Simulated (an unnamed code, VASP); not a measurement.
# NaI: VASP beside the unnamed code

Contents of INCAR:

```
ALGO = Normal ; EDIFF = 1E-6
ENCUT = 500 ; GGA = PE
GGA_COMPAT = F ; ISIF = 2
ISMEAR = 0 ; LASPH = T
LCHARG = T ; LELF = T
LREAL = F ; LVHAR = T
LWAVE = F ; NBANDS = 14
NELM = 120 ; PREC = Accurate
SIGMA = 0.05
```

The input KPOINTS:

```
k-points
0
Gamma
  6 6 6
```

POSCAR

```
NaI
1.0
    0.0000000000      3.2364000000      3.2364000000
    3.2364000000      0.0000000000      3.2364000000
    3.2364000000      3.2364000000      0.0000000000
Na I
1 1
Direct
    0.0463477938     -0.0463477938     -0.0463477938
    0.5000000000      0.5000000000      0.5000000000
```

Input for the unnamed code:

```yaml
crystal:
  lattice:
    - [0.0, 3.2364, 3.2364]
    - [3.2364, 0.0, 3.2364]
    - [3.2364, 3.2364, 0.0]
  atoms:
    - { symbol: Na, position: [0.0463477938, -0.0463477938, -0.0463477938] }
    - { symbol: I, position: [0.5, 0.5, 0.5] }
basis:
  ecutwfc: 420
kpoints:
  mp_grid: { grid: [6, 6, 6] }
hamiltonian:
  xc: pbe
scf:
  occupations: { method: gaussian, width: 0.05 }
output:
  forces: true
  stress: true
  eigenvalues: true
```

Alike in both runs: task single point; functional PBE; k mesh 6 × 6 × 6; occupations gaussian, width 0.05 eV; no spin polarisation.

|  | VASP | unnamed code |
| --- | --- | --- |
| version | VASP 6.6.1 | unnamed code |
| potentials or method | VASP PAW PBE potentials, release 64 (Na_pv, I) | scalar-relativistic, plane waves, PAW |
| plane-wave cutoff (eV) | 500 | 420 |
| valence electrons in the cell | 14 | 26 |

VASP gave:

| Item | Value |
| --- | --- |
| gap on the k mesh at the Fermi level (eV) | 3.66 |
| least direct gap on the mesh (eV) | 3.66 |
| pressure (GPa) | 0.9 |
| traceless stress, the component that is largest in VASP (GPa) | 1.20 |
| rms of the force components (eV/Å) | 0.211 |

Question: Estimate the unnamed code's values.

Answer: gap on the k mesh at the Fermi level (eV): 3.66; least direct gap on the mesh (eV): 3.66; pressure (GPa): 0.9; traceless stress, the component that is largest in VASP (GPa): 1.19; rms of the force components (eV/Å): 0.210.

Atom by atom the forces differ by 0.002 eV/Å (rms over components). VASP's potentials hold 14 valence electrons a cell and the unnamed code's 26, so a difference there can come from the potentials and not from the codes.

Spin-orbit coupling is off throughout.

Cost of the runs:

- unnamed code: 2.6 s of wall time on 1 thread of an Arm Neoverse V2, started by `dft run input.yaml --threads 1 --pin off --max-ram 2560MiB --backend cpu --events-out ev --progress --plain --runs-dir out`.

Each run was timed once on a shared host, so it is rough. A time includes anything else that the run computed. The unnamed code was a development build.
